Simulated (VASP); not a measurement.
# La (Pm-3m) in VASP: a series of runs

La is run at these levels: PBEsol, PBE; tasks: single point.

Program: VASP 6.6.1. These are calculated values, not measurements. Logs are shortened: lines on timing, memory, paths and dates and some standing lists are left out, and cuts for length are marked.

## Step 1: The cell of the first run

Symmetry: Pm-3m, No. 221, cubic system. Conventional cell: a = 3.361 Å, b = 3.361 Å, c = 3.361 Å, α = 90.00°, β = 90.00°, γ = 90.00°. Within 4.4 Å of La (site symmetry m-3m) lie 6 La at 3.36 Å.

This isn't the form of La at room conditions, which is double hcp.

## Step 2: Single point, PBEsol (37.97 Å³/atom)

Contents of INCAR:

```
PREC     = Accurate       # precision mode
ENCUT    = 500            # plane-wave cutoff, eV
EDIFF    = 1E-6           # SCF threshold, eV
ISMEAR   = -1             # smearing method
SIGMA    = 0.05           # smearing width, eV
LREAL    = F              # projectors in reciprocal space
LASPH    = T              # aspherical terms in the spheres
NELM     = 200            # most SCF steps
ALGO     = Normal         # electronic algorithm
ISIF     = 2              # what is computed and relaxed
LWAVE    = F              # write WAVECAR
LCHARG   = F              # write CHGCAR
GGA      = PS             # functional
NBANDS   = 12             # bands
GGA_COMPAT= F            
LMAXMIX  = 6              # l up to which the mixer works
```

Contents of KPOINTS:

```
Automatic mesh
0
Gamma
  11 11 11
```

Contents of POSCAR:

```
La
1.0
    3.3611971153      0.0000000000      0.0000000000
    0.0000000000      3.3611971153      0.0000000000
    0.0000000000      0.0000000000      3.3611971153
La
1
Direct
    0.0000000000      0.0000000000      0.0000000000
```

Potentials or basis: VASP PAW PBE potentials, release 64 (La).

Run with:

```console
> cat potpaw_PBE.64/La/POTCAR > POTCAR
> mpirun -np 1 vasp_std > vasp.out
```

OUTCAR:

```text
PREC = Accurate
   ENCUT = 500
   EDIFF = 1E-6
   ISMEAR = -1
   LREAL = F
   LASPH = T
   NELM = 200
   ISIF = 2
   GGA = PS

 ion  position               nearest neighbor table
   1  0.000  0.000  0.000-

  LATTYP: Found a simple cubic cell.
 ALAT       =     3.3611971153

  Lattice vectors:

 A1 = (   3.3611971153,   0.0000000000,   0.0000000000)
 A2 = (   0.0000000000,   3.3611971153,   0.0000000000)
 A3 = (   0.0000000000,   0.0000000000,   3.3611971153)

Analysis of symmetry for initial positions (statically):
=====================================================================
 Subroutine PRICEL returns:
 Original cell was already a primitive cell.

 Routine SETGRP: Setting up the symmetry group for a
 simple cubic supercell.

 Subroutine GETGRP returns: Found 48 space group operations
 (whereof 48 operations were pure point group operations)
 out of a pool of 48 trial point group operations.

The static configuration has the point symmetry O_h .

Analysis of symmetry for dynamics (positions and initial velocities):
=====================================================================
 Subroutine PRICEL returns:
 Original cell was already a primitive cell.

 Routine SETGRP: Setting up the symmetry group for a
 simple cubic supercell.

 Subroutine GETGRP returns: Found 48 space group operations
 (whereof 48 operations were pure point group operations)
 out of a pool of 48 trial point group operations.

The dynamic configuration has the point symmetry O_h .

 Subroutine INISYM returns: Found 48 space group operations
 (whereof 48 operations are pure point group operations),
 and found     1 'primitive' translations

----------------------------------------------------------------------------------------

                                     Primitive cell

  volume of cell :      37.9736

  direct lattice vectors                    reciprocal lattice vectors
     3.361197115  0.000000000  0.000000000     0.297513048  0.000000000  0.000000000
     0.000000000  3.361197115  0.000000000     0.000000000  0.297513048  0.000000000
     0.000000000  0.000000000  3.361197115     0.000000000  0.000000000  0.297513048

  length of vectors
     3.361197115  3.361197115  3.361197115     0.297513048  0.297513048  0.297513048

  position of ions in fractional coordinates (direct lattice)
     0.000000000  0.000000000  0.000000000

  ion indices of the primitive-cell ions
   primitive index   ion index
                 1           1

----------------------------------------------------------------------------------------
[... 80 lines left out ...]
   PSTRESS=    0.0 pullay stress
   NELECT =      11.0000    total number of electrons
   NUPDOWN=      -1.0000    fix difference up-down
   EMIN   =  10.00;   EMAX   =-10.00  energy-range for DOS
   EFERMI =   0.00;   METHOD = LEGACY
   ISMEAR =    -1;   SIGMA  =   0.05  broadening in eV -4-tet -1-fermi 0-gaus
   EFERMI_NEDOS =   21; number of points for ismear=-14 and -15
   IALGO  =     38    algorithm
   IMIX   =      4    mixing-type and parameters
     AMIX     =   0.40;   BMIX     =  1.00
     AMIX_MAG =   1.60;   BMIX_MAG =  1.00
  volume/ion in A,a.u.               =      37.97       256.26
  Fermi-wavevector in a.u.,A,eV,Ry     =   1.083208  2.046966 15.964246  1.173339
  Thomas-Fermi vector in A             =   2.219268
   LORBIT       =      0    0 simple, 1 ext, 2 COOP (PROOUT), +10 PAW based schemes
   GGA     = PS    functional components
   LHFCALC =     F    Hartree Fock is set to
   AEXX    =    0.0000 exact exchange contribution
   IVDW    =     0    specifies the selected vdW correction
   LEPSILON=     F    determine dielectric tensor
   LRPA    =     F    only Hartree local field effects (RPA)
 non-spin polarized calculation
  energy-cutoff  :      500.00
  volume of cell :       37.97
 maximum number of plane-waves:       979
 NGX is ok and might be reduce to    28
   NGX = 13   NGY = 13   NGZ = 13

 number of electron      10.9999999 magnetization

 Free energy of the ion-electron system (eV)
  ---------------------------------------------------
  ext. energy  EPLUGINS =         0.00000000
  ---------------------------------------------------
  free energy    TOTEN  =        -4.82206210 eV

  energy without entropy =       -4.79885479  energy(sigma->0) =       -4.81045844

 E-fermi :   7.3610     XC(G=0):  -9.5356

 val. band max:        7.3541049686   @ k =   0.1818   0.0909   0.0000
 cond. band min:       7.3690665021   @ k =   0.3636   0.3636   0.0000
 fundamental gap:      0.0149615335
 Fermi energy:         7.3610156194

 k-point     1 :       0.0000    0.0000    0.0000
  band No.  band energies     occupation
      1     -25.7204      2.00000
      2      -8.4697      2.00000
      3      -8.4697      2.00000
      4      -8.4697      2.00000
      5       4.4544      2.00000
      6       6.2951      2.00000
      7       6.2951      2.00000
      8       9.2322      0.00000
      9       9.2322      0.00000
     10       9.2322      0.00000
     11       9.4246      0.00000
     12       9.4246      0.00000
[... 331 lines left out ...]
 k-point    24 :       0.2727    0.0909    0.0909
  band No.  band energies     occupation
      1     -25.5685      2.00000
      2      -9.5146      2.00000
      3      -8.5195      2.00000
      4      -8.5036      2.00000
      5       5.9809      2.00000
      6       7.0503      1.99600
      7       8.2824      0.00000
      8       8.9116      0.00000
      9       8.9207      0.00000
     10       9.2522      0.00000
     11       9.3376      0.00000
     12       9.5575      0.00000

 [... further k-points ...]

------------------------ aborting loop because EDIFF is reached ----------------------------------------

  FORCE on cell =-STRESS in cart. coord.  units (eV):
  Direction    XX          YY          ZZ          XY          YZ          ZX
  --------------------------------------------------------------------------------------
  -------------------------------------------------------------------------------------
  Total       -0.6676817     -0.6676817     -0.6676817      0.0000000     -0.0000000      0.0000000
  in kB      -28.1707314    -28.1707314    -28.1707314      0.0000000     -0.0000000      0.0000000
  external PRESSURE =     -28.1707314 kB  Pullay stress =       0.0000000 kB

 VOLUME and BASIS-vectors are now :
 -----------------------------------------------------------------------------
  energy-cutoff  :      500.00
  volume of cell :       37.97
      direct lattice vectors                 reciprocal lattice vectors
     3.361197115  0.000000000  0.000000000     0.297513048  0.000000000  0.000000000
     0.000000000  3.361197115  0.000000000     0.000000000  0.297513048  0.000000000
     0.000000000  0.000000000  3.361197115     0.000000000  0.000000000  0.297513048

 POSITION                                       TOTAL-FORCE (eV/Angst)
 -----------------------------------------------------------------------------------
      0.00000      0.00000      0.00000         0.000000      0.000000      0.000000
 -----------------------------------------------------------------------------------
    total drift:                               -0.000000     -0.000000     -0.000000

  FREE ENERGIE OF THE ION-ELECTRON SYSTEM (eV)
  ---------------------------------------------------
  free  energy   TOTEN  =        -4.8220621004 eV

  energy  without entropy=       -4.7988547892  energy(sigma->0) =       -4.81045844
```

OSZICAR:

```text
N       E                     dE             d eps       ncg     rms          rms(c)
DAV:   1     0.952734712516E+02    0.95273E+02   -0.36447E+03  1368   0.110E+03
DAV:   2     0.171592665390E+01   -0.93558E+02   -0.89396E+02  1728   0.174E+02
DAV:   3    -0.449554635096E+01   -0.62115E+01   -0.59314E+01  1900   0.737E+01
DAV:   4    -0.483871781532E+01   -0.34317E+00   -0.33104E+00  2528   0.119E+01
DAV:   5    -0.485380938599E+01   -0.15092E-01   -0.14793E-01  2236   0.231E+00    0.229E+00
DAV:   6    -0.483482747962E+01    0.18982E-01   -0.12206E-02  2528   0.714E-01    0.138E+00
DAV:   7    -0.482185458282E+01    0.12973E-01   -0.79302E-03  1884   0.729E-01    0.513E-02
DAV:   8    -0.482195986175E+01   -0.10528E-03   -0.51646E-04  2496   0.194E-01    0.405E-02
DAV:   9    -0.482201647529E+01   -0.56614E-04   -0.83455E-05  2072   0.676E-02    0.224E-02
DAV:  10    -0.482205497596E+01   -0.38501E-04   -0.14660E-04  2100   0.847E-02    0.111E-02
DAV:  11    -0.482205893821E+01   -0.39622E-05   -0.15157E-05  2372   0.222E-02    0.921E-03
DAV:  12    -0.482206083226E+01   -0.18941E-05   -0.71845E-06  2168   0.178E-02    0.431E-03
DAV:  13    -0.482206206982E+01   -0.12376E-05   -0.14610E-05  2028   0.225E-02    0.241E-04
DAV:  14    -0.482206210036E+01   -0.30540E-07   -0.32759E-07  1396   0.474E-03
   1 F= -.48220621E+01 E0= -.48104584E+01  d E =-.232073E-01
```

It took 25 s on 1 thread of Intel Xeon (Emerald Rapids), shared host; peak memory 0.18 GiB.

What came out:

- Free energy: -4.8221 eV
- Pressure: -2.8 GPa
- Band gap on the k mesh: zero (an odd number of electrons rules out a gap without spin polarisation)

Caveat: the PAW data sets were made with another functional, which shifts forces and pressure a little; spin-orbit coupling is left out, which moves the levels of the heavy elements.

## Step 3: Single point, PBEsol

This run uses another cell than the first one, of 36.51 Å³/atom.

Contents of INCAR:

```
PREC = Accurate ; ENCUT = 500
EDIFF = 1E-6 ; ISMEAR = -1
SIGMA = 0.05 ; LREAL = False
LASPH = True ; NELM = 200
ALGO = Normal ; ISIF = 2
LWAVE = False ; LCHARG = False
GGA = PS ; NBANDS = 12
GGA_COMPAT = False ; LMAXMIX = 6
```

Contents of KPOINTS:

```
regular mesh
0
Gamma
  11 11 11
```

Contents of POSCAR:

```
La
1.0
    3.3175402633      0.0000000000      0.0000000000
    0.0000000000      3.3175402633      0.0000000000
    0.0000000000      0.0000000000      3.3175402633
La
1
Direct
    0.0000000000      0.0000000000      0.0000000000
```

Potentials or basis: VASP PAW PBE potentials, release 64 (La).

Run with:

```console
> cat potpaw_PBE.64/La/POTCAR > POTCAR
> mpirun -np 1 vasp_std > vasp.out
```

Wall time 19 s (1 thread of Intel Xeon 8481C, shared host); peak memory 0.16 GiB.

It converged, with:

| Quantity | Value |
| --- | --- |
| Free energy | -4.8446 eV |
| Pressure | -2.1 GPa |
| Band gap on the k mesh | zero (an odd number of electrons rules out a gap without spin polarisation) |

Levels at points of the mesh, in eV from the Fermi level:
| k point | band 2 | band 3 | band 4 | band 5 | band 6 | band 7 | band 8 | band 9 | band 10 | band 11 |
| --- | --- | --- | --- | --- | --- | --- | --- | --- | --- | --- |
| (0.00, 0.00, 0.00) | -15.71 | -15.71 | -15.71 | -2.88 | -1.13 | -1.13 | 1.95 | 1.95 | 1.95 | 2.16 |

Caveat: the PAW data sets were made with another functional, which shifts forces and pressure a little; spin-orbit coupling is left out, which moves the levels of the heavy elements.

## Step 4: Single point, PBE

This run uses another cell than the first one, of 36.51 Å³/atom.

Contents of INCAR:

```
  PREC = Accurate
  ENCUT = 500
  EDIFF = 1E-6
  ISMEAR = -1
  SIGMA = 0.05
  LREAL = False
  LASPH = True
  NELM = 200
  ALGO = Normal
  ISIF = 2
  LWAVE = False
  LCHARG = True
  GGA = PE
  LELF = True
  LVHAR = True
  NBANDS = 12
  GGA_COMPAT = False
  LMAXMIX = 6
```

KPOINTS is that of step 3.

POSCAR is that of step 3.

Run with:

```console
> cat potpaw_PBE.64/La/POTCAR > POTCAR
> mpirun -np 1 vasp_std > vasp.out
```

Wall time 15 s (1 thread of Intel Xeon 8481C, shared host); peak memory 0.16 GiB.

The run converged. Its results:

```yaml
Free_energy: -4.3822 eV
Pressure: 0.0 GPa
Band_gap_on_the_k_mesh: zero (an odd number of electrons rules out a gap without spin polarisation)
```

Levels at points of the mesh, in eV from the Fermi level:
| k point | band 3 | band 4 | band 5 | band 6 | band 7 | band 8 | band 9 | band 10 |
| --- | --- | --- | --- | --- | --- | --- | --- | --- |
| (0.00, 0.00, 0.00) | -15.80 | -15.80 | -2.84 | -1.12 | -1.12 | 1.90 | 1.90 | 1.90 |

Caveat: spin-orbit coupling is left out, which moves the levels of the heavy elements.

(Part 1 of 2 ends here.)

The gap in the log of VASP goes by the Fermi energy; the results here count the filled bands.